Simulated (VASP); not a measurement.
# TmI4 (Im-3m) in VASP: further runs

TmI4 is run at these levels: PBE; tasks: single point, relaxation of cell and atoms.

Program: VASP 6.6.1. These are calculated values, not measurements. Logs are shortened: lines on timing, memory, paths and dates and some standing lists are left out, and cuts for length are marked.

## 1. The cell of the first run

Symmetry: Im-3m, No. 229, cubic system. The conventional cell has a = 7.383 Å, b = 7.383 Å, c = 7.383 Å, α = 90.00°, β = 90.00°, γ = 90.00°. Within 4.2 Å of Tm (site symmetry m-3m) lie 8 I at 3.20 Å. Within 4.2 Å of I (site symmetry -3m) lie 2 Tm at 3.20 Å and 6 I at 3.69 Å.

The cell was generated, and may not be a known phase.

## 2. Single point, PBE

File INCAR:

```
SYSTEM = TmI4
ALGO = Normal
EDIFF = 1E-6
ENCUT = 500
GGA = PE
GGA_COMPAT = .False.
ISIF = 2
ISMEAR = 0
LASPH = .True.
LCHARG = .True.
LELF = .True.
LMAXMIX = 6
LREAL = .False.
LVHAR = .True.
LWAVE = .False.
NBANDS = 26
NELM = 200
PREC = Accurate
SIGMA = 0.2
```

File KPOINTS:

```
k-points
0
Gamma
  3 3 3
  0 0 0
```

File POSCAR:

```
TmI4
1.0
   -3.6917460300      3.6917460300      3.6917460300
    3.6917460300     -3.6917460300      3.6917460300
    3.6917460300      3.6917460300     -3.6917460300
Tm I
1 4
Direct
    0.0000000000      0.0000000000      0.0000000000
    0.0000000000      0.0000000000      0.5000000000
    0.0000000000      0.5000000000      0.0000000000
    0.5000000000      0.0000000000      0.0000000000
    0.5000000000      0.5000000000      0.5000000000
```

Potentials or basis: VASP PAW PBE potentials, release 64 (Tm_3, I), 4f in core.

Launch:

```console
$ cat potpaw_PBE.64/Tm_3/POTCAR potpaw_PBE.64/I/POTCAR > POTCAR
$ mpirun -np 1 vasp_std > vasp.out
```

OUTCAR:

```text
SYSTEM = TmI4
   EDIFF = 1E-6
   ENCUT = 500
   GGA = PE
   ISIF = 2
   ISMEAR = 0
   LASPH = .True.
   LREAL = .False.
   NELM = 200
   PREC = Accurate

 ion  position               nearest neighbor table
   1  0.000  0.000  0.000-   2 3.20   3 3.20   4 3.20   5 3.20   2 3.20   3 3.20   4 3.20   5 3.20

   2  0.000  0.000  0.500-   1 3.20   1 3.20
   3  0.000  0.500  0.000-   1 3.20   1 3.20
   4  0.500  0.000  0.000-   1 3.20   1 3.20
   5  0.500  0.500  0.500-   1 3.20   1 3.20

  LATTYP: Found a body centered cubic cell.
 ALAT       =     7.3834920600

  Lattice vectors:

 A1 = (  -3.6917460300,   3.6917460300,   3.6917460300)
 A2 = (   3.6917460300,  -3.6917460300,   3.6917460300)
 A3 = (   3.6917460300,   3.6917460300,  -3.6917460300)

Analysis of symmetry for initial positions (statically):
=====================================================================
 Subroutine PRICEL returns:
 Original cell was already a primitive cell.

 Routine SETGRP: Setting up the symmetry group for a
 body centered cubic supercell.

 Subroutine GETGRP returns: Found 48 space group operations
 (whereof 48 operations were pure point group operations)
 out of a pool of 48 trial point group operations.

The static configuration has the point symmetry O_h .

Analysis of symmetry for dynamics (positions and initial velocities):
=====================================================================
 Subroutine PRICEL returns:
 Original cell was already a primitive cell.

 Routine SETGRP: Setting up the symmetry group for a
 body centered cubic supercell.

 Subroutine GETGRP returns: Found 48 space group operations
 (whereof 48 operations were pure point group operations)
 out of a pool of 48 trial point group operations.

The dynamic configuration has the point symmetry O_h .

 Subroutine INISYM returns: Found 48 space group operations
 (whereof 48 operations are pure point group operations),
 and found     1 'primitive' translations

----------------------------------------------------------------------------------------

                                     Primitive cell

  volume of cell :     201.2591

  direct lattice vectors                    reciprocal lattice vectors
    -3.691746030  3.691746030  3.691746030     0.000000000  0.135437269  0.135437269
     3.691746030 -3.691746030  3.691746030     0.135437269  0.000000000  0.135437269
     3.691746030  3.691746030 -3.691746030     0.135437269  0.135437269  0.000000000

  length of vectors
     6.394291693  6.394291693  6.394291693     0.191537223  0.191537223  0.191537223

  position of ions in fractional coordinates (direct lattice)
     0.000000000  0.000000000  0.000000000
     0.000000000  0.000000000  0.500000000
     0.000000000  0.500000000  0.000000000
     0.500000000  0.000000000  0.000000000
     0.500000000  0.500000000  0.500000000

  ion indices of the primitive-cell ions
   primitive index   ion index
                 1           1
                 2           2
                 3           3
                 4           4
                 5           5

----------------------------------------------------------------------------------------

 KPOINTS: k-points

Automatic generation of k-mesh.
 Grid dimensions read from file:
 generate k-points for:    3    3    3

 Generating k-lattice:

  Cartesian coordinates                     Fractional coordinates (reciprocal lattice)
     0.000000000  0.045145756  0.045145756     0.333333333  0.000000000  0.000000000
     0.045145756  0.000000000  0.045145756     0.000000000  0.333333333  0.000000000
     0.045145756  0.045145756  0.000000000     0.000000000  0.000000000  0.333333333

  Length of vectors
     0.063845741  0.063845741  0.063845741

  Shift w.r.t. Gamma in fractional coordinates (k-lattice)
     0.000000000  0.000000000  0.000000000

 Subroutine IBZKPT returns following result:
 ===========================================

 Found      4 irreducible k-points:

 Following reciprocal coordinates:
            Coordinates               Weight
  0.000000  0.000000  0.000000      1.000000
  0.333333  0.000000  0.000000     12.000000
  0.333333  0.333333  0.000000      8.000000
 -0.333333  0.333333  0.333333      6.000000
   k-points           NKPTS =      4   k-points in BZ     NKDIM =      4   number of bands    NBANDS=     26
   number of dos      NEDOS =    301   number of ions     NIONS =      5
   total plane-waves  NPLWV = 110592
   dimension x,y,z NGX =    48 NGY =   48 NGZ =   48
   dimension x,y,z NGXF=    96 NGYF=   96 NGZF=   96
   ions per type =               1   4
   NGX,Y,Z   is equivalent  to a cutoff of  12.48, 12.48, 12.48 a.u.
   NGXF,Y,Z  is equivalent  to a cutoff of  24.96, 24.96, 24.96 a.u.
 SYSTEM =  TmI4
   PREC   = accura    normal or accurate (medium, high low for compatibility)
   ISTART =      0    job   : 0-new  1-cont  2-samecut
   ICHARG =      2    charge: 1-file 2-atom 10-const
   ISPIN  =      1    spin polarized calculation?
   LNONCOLLINEAR =      F non collinear calculations
   LSORBIT =      F    spin-orbit coupling
   LASPH  =      T    aspherical Exc in radial PAW
   ENCUT  =  500.0 eV  36.75 Ry    6.06 a.u.  11.66 11.66 11.66*2*pi/ulx,y,z
   NELM   =    200;   NELMIN=  2; NELMDL= -5     # of ELM steps
   EDIFF  = 0.1E-05   stopping-criterion for ELM
   LREAL  =      F    real-space projection
   EDIFFG = 0.1E-04   stopping-criterion for IOM
   NSW    =      0    number of steps for IOM
   IBRION =     -1    ionic relax: 0-MD 1-quasi-New 2-CG
   NFREE  =      0    steps in history (QN), initial steepest desc. (CG)
   ISIF   =      2    stress and relaxation
   ISYM   =      2    0-nonsym 1-usesym 2-fastsym
   POTIM  = 0.5000    time-step for ionic-motion
   TEBEG  =    0.0;   TEEND  =   0.0 temperature during run
   PSTRESS=    0.0 pullay stress
   NELECT =      37.0000    total number of electrons
   NUPDOWN=      -1.0000    fix difference up-down
   EMIN   =  10.00;   EMAX   =-10.00  energy-range for DOS
   EFERMI =   0.00;   METHOD = LEGACY
   ISMEAR =     0;   SIGMA  =   0.20  broadening in eV -4-tet -1-fermi 0-gaus
   EFERMI_NEDOS =   21; number of points for ismear=-14 and -15
   IALGO  =     38    algorithm
   IMIX   =      4    mixing-type and parameters
     AMIX     =   0.40;   BMIX     =  1.00
     AMIX_MAG =   1.60;   BMIX_MAG =  1.00
  volume/ion in A,a.u.               =      40.25       271.63
  Fermi-wavevector in a.u.,A,eV,Ry     =   0.930873  1.759094 11.789773  0.866524
  Thomas-Fermi vector in A             =   2.057307
   LORBIT       =      0    0 simple, 1 ext, 2 COOP (PROOUT), +10 PAW based schemes
   GGA     = PE    functional components
   LHFCALC =     F    Hartree Fock is set to
   AEXX    =    0.0000 exact exchange contribution
   IVDW    =     0    specifies the selected vdW correction
   LEPSILON=     F    determine dielectric tensor
   LRPA    =     F    only Hartree local field effects (RPA)
 non-spin polarized calculation
 Gauss-broadening in eV      SIGMA  =   0.20
  energy-cutoff  :      500.00
  volume of cell :      201.26
 maximum number of plane-waves:      5138
 NGX is ok and might be reduce to    48
   NGX = 23   NGY = 23   NGZ = 23

 number of electron      37.0000007 magnetization

 Free energy of the ion-electron system (eV)
  ---------------------------------------------------
  ext. energy  EPLUGINS =         0.00000000
  ---------------------------------------------------
  free energy    TOTEN  =       -14.04670694 eV

  energy without entropy =      -13.97737063  energy(sigma->0) =      -14.01203879

 E-fermi :   3.0149     XC(G=0):  -8.1689

 val. band max:        2.6069195062   @ k =  -0.3333   0.3333   0.3333
 cond. band min:       3.0403266991   @ k =   0.3333   0.0000   0.0000
 fundamental gap:      0.4334071929
 Fermi energy:         3.0149328915

 k-point     1 :       0.0000    0.0000    0.0000
  band No.  band energies     occupation
      1     -23.9090      2.00000
      2     -23.9090      2.00000
      3     -23.9090      2.00000
      4     -10.0487      2.00000
      5      -8.9373      2.00000
      6      -8.9373      2.00000
[... 18 lines left out ...]
     25       4.9832      0.00000
     26       7.6539      0.00000

 k-point     2 :       0.3333    0.0000    0.0000
  band No.  band energies     occupation
      1     -23.9096      2.00000
      2     -23.9093      2.00000
      3     -23.9090      2.00000
      4      -9.7692      2.00000
      5      -9.2014      2.00000
      6      -8.9635      2.00000
[... 18 lines left out ...]
     25       7.0338      0.00000
     26       8.5344      0.00000

 k-point     3 :       0.3333    0.3333    0.0000
  band No.  band energies     occupation
      1     -23.9096      2.00000
      2     -23.9096      2.00000
      3     -23.9091      2.00000
      4      -9.3986      2.00000
      5      -9.3163      2.00000
      6      -9.3163      2.00000
[... 18 lines left out ...]
     25       7.9020      0.00000
     26       8.9897      0.00000

 k-point     4 :      -0.3333    0.3333    0.3333
  band No.  band energies     occupation
      1     -23.9096      2.00000
      2     -23.9096      2.00000
      3     -23.9096      2.00000
      4      -9.5778      2.00000
      5      -9.2879      2.00000
      6      -9.2879      2.00000
[... 18 lines left out ...]
     25       7.2819      0.00000
     26       8.8058      0.00000

------------------------ aborting loop because EDIFF is reached ----------------------------------------

  FORCE on cell =-STRESS in cart. coord.  units (eV):
  Direction    XX          YY          ZZ          XY          YZ          ZX
  --------------------------------------------------------------------------------------
  -------------------------------------------------------------------------------------
  Total        0.5113154      0.5113154      0.5113154     -0.0000000      0.0000000      0.0000000
  in kB        4.0704645      4.0704645      4.0704645     -0.0000000      0.0000000      0.0000000
  external PRESSURE =       4.0704645 kB  Pullay stress =       0.0000000 kB

 VOLUME and BASIS-vectors are now :
 -----------------------------------------------------------------------------
  energy-cutoff  :      500.00
  volume of cell :      201.26
      direct lattice vectors                 reciprocal lattice vectors
    -3.691746030  3.691746030  3.691746030     0.000000000  0.135437269  0.135437269
     3.691746030 -3.691746030  3.691746030     0.135437269  0.000000000  0.135437269
     3.691746030  3.691746030 -3.691746030     0.135437269  0.135437269  0.000000000

 POSITION                                       TOTAL-FORCE (eV/Angst)
 -----------------------------------------------------------------------------------
      0.00000      0.00000      0.00000         0.000000     -0.000000     -0.000000
      1.84587      1.84587     -1.84587         0.000000     -0.000000     -0.000000
      1.84587     -1.84587      1.84587        -0.000000     -0.000000      0.000000
     -1.84587      1.84587      1.84587        -0.000000      0.000000      0.000000
      1.84587      1.84587      1.84587         0.000000      0.000000     -0.000000
 -----------------------------------------------------------------------------------
    total drift:                                0.000000      0.000000     -0.000000

  FREE ENERGIE OF THE ION-ELECTRON SYSTEM (eV)
  ---------------------------------------------------
  free  energy   TOTEN  =       -14.0467069360 eV

  energy  without entropy=      -13.9773706342  energy(sigma->0) =      -14.01203879
```

Wall time 21 s (1 thread of AMD EPYC 9R45 (Zen 5), shared host); peak memory 0.28 GiB.

Results:

| Property | Result |
| --- | --- |
| Free energy | -14.0467 eV |
| Pressure | 0.4 GPa |
| Band gap on the k mesh | zero (an odd number of electrons rules out a gap without spin polarisation) |

Levels at points of the mesh, in eV from the Fermi level:
| k point | band 15 | band 16 | band 17 | band 18 | band 19 | band 20 | band 21 | band 22 |
| --- | --- | --- | --- | --- | --- | --- | --- | --- |
| (0.00, 0.00, 0.00) | -0.71 | -0.71 | -0.49 | 0.44 | 0.44 | 0.93 | 1.05 | 1.05 |

Caveat: the k points lie up to 0.40 Å⁻¹ apart, too coarse for converged energies and pressures of a metal; spin-orbit coupling is left out, which moves the levels of the heavy elements; the 4f electrons are frozen in the core, so they carry no moment and show no levels; an odd number of electrons without spin polarisation forces a metal; a magnetic or distorted state may lie lower; the run has no spin polarisation.

[end of part 1 of 2]

The gap in the log of VASP goes by the Fermi energy; the results here count the filled bands.